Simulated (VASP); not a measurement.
**GaAs: single point with r2SCAN**

Crystal: GaAs.

```
CELL_PARAMETERS angstrom
-0.02239 2.81606 2.81606
2.81606 -0.02239 2.81606
2.81606 2.81606 -0.02239
ATOMIC_POSITIONS crystal
Ga 0.99946 0.99946 0.99946
As 0.25054 0.25054 0.25054
```

| Item | Value |
| --- | --- |
| Program | VASP 6.6.1 |
| Task | single point |
| Functional | r2SCAN |
| Potentials or basis | VASP PAW PBE potentials, release 64 (Ga_d, As) |
| Cutoff | 550 eV |
| k mesh | 9 × 9 × 9 |
| Occupations | gaussian, width 0.01 eV |
| Spin | no spin polarisation |
| Dipole correction | no |
| Further INCAR settings | ALGO = Normal; EDIFF = 1e-06; NBANDS = 16 |

```
Pressure               : 0.6 GPa
Band gap on the k mesh : 0.93 eV
```

Stress tensor (GPa, compression positive):
```
0.59 0.48 0.48
0.48 0.59 0.48
0.48 0.48 0.59
```

Levels at points of the mesh, in eV from the valence-band top:
```tsv
k point	band 5	band 6	band 7	band 8	band 9	band 10	band 11	band 12	band 13	band 14
(0.00, 0.00, 0.00)	-15.21	-13.27	-0.09	-0.09	0.00	0.93	3.94	3.94	4.07	8.19
```

Run time: 100 s on 1 thread of Intel(R) Xeon(R) 6975P-C (Granite Rapids), on a shared host, peak memory 0.22 GiB.

Caveat: the PAW data sets were made with another functional, which shifts forces and pressure a little; an odd mesh through Γ misses points on the zone boundary, where band edges can lie.
